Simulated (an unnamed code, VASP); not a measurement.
CsAl2Pt2: VASP beside the unnamed code

```
CELL_PARAMETERS angstrom
4.42984 0.00000 0.00000
0.00000 4.42984 0.00000
0.00000 0.00000 10.39207
ATOMIC_POSITIONS crystal
Pt 0.00000 0.00000 0.00000
Pt 0.50000 0.50000 0.00000
Pt 0.00000 0.50000 0.37600
Pt 0.50000 0.00000 0.62400
Al 0.00000 0.00000 0.50000
Al 0.50000 0.50000 0.50000
Al 0.00000 0.50000 0.13100
Al 0.50000 0.00000 0.86900
Cs 0.00000 0.50000 0.74400
Cs 0.50000 0.00000 0.25600
```

Alike in both runs: task single point; functional HSE06; k mesh 3 × 3 × 1; no spin polarisation.

|  | VASP | unnamed code |
| --- | --- | --- |
| version | VASP 6.6.1 | unnamed code |
| potentials or method | VASP PAW PBE potentials, release 64 (Pt, Al, Cs_sv) | PAW plane waves |
| plane-wave cutoff (eV) | 520 | 420 |
| occupations | fermi-dirac, width 0.1 eV | fermi-dirac |
| valence electrons in the cell | 70 | 102 |

|  | VASP | unnamed code | unnamed code less VASP |
| --- | --- | --- | --- |
| pressure (GPa) | 4.8 | 4.7 | -0.05 |
| rms of the force components (eV/Å) | 0.397 | 0.402 | +0.0045 |

VASP's potentials hold 70 valence electrons a cell and the unnamed code's 102, so a difference there can come from the potentials and not from the codes. The unnamed code's warnings: filled band counts differ across k points, stress exchange threshold loose, stress scf threshold loose.

The k mesh is coarse, so the values compare programs but aren't converged. Spin-orbit coupling is off throughout.
